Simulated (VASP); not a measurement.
Write the native input for VASP 6.6.1 that does the following.

| Quantity | Value |
| --- | --- |
| Task | single point |
| Functional | r2SCAN |
| Potentials or basis | VASP PAW PBE potentials, release 64 (Os) |
| Cutoff | 520 eV |
| k mesh | 16 × 16 × 16 |
| Occupations | fermi-dirac, width 0.1 eV |
| Spin | no spin polarisation |
| Dipole correction | no |
| Further INCAR settings | ALGO = Normal; EDIFF = 1e-06; NBANDS = 10 |

The system is Os.

```
Os
1.0
    -1.57560    1.57560    1.57560
     1.57560   -1.57560    1.57560
     1.57560    1.57560   -1.57560
Os
1
Direct
  0.00000 0.00000 0.00000
```

This isn't the form of Os at room conditions, which is hcp.

These files were run (other wordings do the same):

POSCAR

```
Os
1.0
   -1.5755984950      1.5755984950      1.5755984950
    1.5755984950     -1.5755984950      1.5755984950
    1.5755984950      1.5755984950     -1.5755984950
Os
1
Direct
    0.0000000000      0.0000000000      0.0000000000
```

INCAR.step1

```
ALGO     = Normal         # electronic algorithm
EDIFF    = 1E-4           # SCF threshold, eV
ENCUT    = 520            # plane-wave cutoff, eV
GGA      = PE             # functional
ISMEAR   = -1             # smearing method
LASPH    = True           # aspherical terms in the spheres
LCHARG   = False          # write CHGCAR
LREAL    = False          # projectors in reciprocal space
LWAVE    = True           # write WAVECAR
NBANDS   = 10             # bands
NELM     = 60             # most SCF steps
PREC     = Accurate       # precision mode
SIGMA    = 0.1            # smearing width, eV
```

INCAR.step2

```
ALGO     = Normal         # electronic algorithm
EDIFF    = 1E-6           # SCF threshold, eV
ENCUT    = 520            # plane-wave cutoff, eV
ISIF     = 2              # what is computed and relaxed
ISMEAR   = -1             # smearing method
ISTART   = 1            
LASPH    = True           # aspherical terms in the spheres
LCHARG   = True           # write CHGCAR
LELF     = True           # ELF
LMIXTAU  = True         
LREAL    = False          # projectors in reciprocal space
LVHAR    = True         
LWAVE    = False          # write WAVECAR
METAGGA  = R2SCAN         # meta-GGA
NBANDS   = 10             # bands
NELM     = 60             # most SCF steps
PREC     = Accurate       # precision mode
SIGMA    = 0.1            # smearing width, eV
```

KPOINTS

```
k-points
0
Gamma
  16 16 16
```

Potentials or basis: VASP PAW PBE potentials, release 64 (Os).

Launch:

```bash
$ cat potpaw_PBE.64/Os/POTCAR > POTCAR
$ cp INCAR.step1 INCAR
$ mpirun -np 1 vasp_std > vasp.out
$ cp INCAR.step2 INCAR
$ mpirun -np 1 vasp_std > vasp.out
```

Results of the run:

- Pressure: -23.7 GPa
- Band gap on the k mesh: zero (bands 4 and 5 overlap by 3.98 eV)

Caveat: the cell stands under tension; the PAW data sets were made with another functional, which shifts forces and pressure a little; spin-orbit coupling is left out, which moves the levels of the heavy elements.

Run time: 32 s on 1 thread of Intel Xeon 8481C, with other jobs on the host, peak memory 0.15 GiB.
